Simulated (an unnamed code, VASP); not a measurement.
## Ta2H: VASP beside the unnamed code

Contents of POSCAR:

```
Ta2H
1.0
    3.3724355200      0.0000000000      0.0000000000
    0.0000000000      3.3724355200      0.0000000000
    0.0000000000      0.0000000000      3.4101116400
Ta H
2 1
Direct
    0.5000000000      0.0000000000      0.7413226200
    0.0000000000      0.5000000000      0.2586773800
    0.0000000000      0.0000000000      0.0000000000
```

INCAR.step1

```
SYSTEM = Ta2H
PREC     = Accurate       ! precision mode
ENCUT    = 520            ! plane-wave cutoff, eV
ISMEAR   = 1              ! smearing method
SIGMA    = 0.05           ! smearing width, eV
LREAL    = .False.        ! projectors in reciprocal space
LASPH    = .True.         ! aspherical terms in the spheres
NELM     = 100            ! most SCF steps
NBANDS   = 18             ! bands
GGA      = PE             ! functional
ALGO     = Normal         ! electronic algorithm
EDIFF    = 1E-4           ! SCF threshold, eV
LWAVE    = .True.         ! write WAVECAR
LCHARG   = .False.        ! write CHGCAR
```

The input INCAR.step2:

```
SYSTEM = Ta2H
PREC     = Accurate       ! precision mode
ENCUT    = 520            ! plane-wave cutoff, eV
EDIFF    = 1E-6           ! SCF threshold, eV
ISMEAR   = 1              ! smearing method
SIGMA    = 0.05           ! smearing width, eV
LREAL    = .False.        ! projectors in reciprocal space
LASPH    = .True.         ! aspherical terms in the spheres
NELM     = 100            ! most SCF steps
ALGO     = Normal         ! electronic algorithm
ISIF     = 2              ! what is computed and relaxed
LWAVE    = .False.        ! write WAVECAR
LCHARG   = .False.        ! write CHGCAR
METAGGA  = R2SCAN         ! meta-GGA
LMIXTAU  = .True.       
NBANDS   = 18             ! bands
ISTART   = 1
```

KPOINTS

```
regular mesh
0
Gamma
  10 10 10
  0 0 0
```

Input for the unnamed code:

```yaml
crystal:
  lattice:
    - [3.37243552, 0.0, 0.0]
    - [0.0, 3.37243552, 0.0]
    - [0.0, 0.0, 3.41011164]
  atoms:
    - { symbol: Ta, position: [0.5, 0.0, 0.74132262] }
    - { symbol: Ta, position: [0.0, 0.5, 0.25867738] }
    - { symbol: H, position: [0.0, 0.0, 0.0] }
kpoints:
  mp_grid:
    grid: [10, 10, 10]
hamiltonian:
  xc: r2scan
scf:
  occupations:
    method: cold
    width: 0.05
output:
  forces: true
  stress: true
```

Alike in both runs: task single point; functional r2SCAN; k mesh 10 × 10 × 10; no spin polarisation.

|  | VASP | unnamed code |
| --- | --- | --- |
| version | VASP 6.6.1 | unnamed code |
| potentials or method | VASP PAW PBE potentials, release 64 (Ta_pv, H), cutoff 520 eV | plane waves, PAW |
| occupations | methfessel-paxton of order 1, width 0.05 eV | cold, width 0.05 eV |
| valence electrons in the cell | 23 | 27 |

|  | VASP | unnamed code | unnamed code less VASP |
| --- | --- | --- | --- |
| pressure (GPa) | -0.3 | -0.8 | -0.58 |
| traceless stress, the component that is largest in VASP (GPa) | 1.42 | 1.47 | +0.046 |
| rms of the force components (eV/Å) | 0.018 | 0.024 | +0.0060 |

VASP's potentials were made for PBE, not for r2SCAN. Atom by atom the forces differ by 0.006 eV/Å (rms over components). VASP's potentials hold 23 valence electrons a cell and the unnamed code's 27, so a difference there can come from the potentials and not from the codes.

Neither program's run includes spin-orbit coupling.
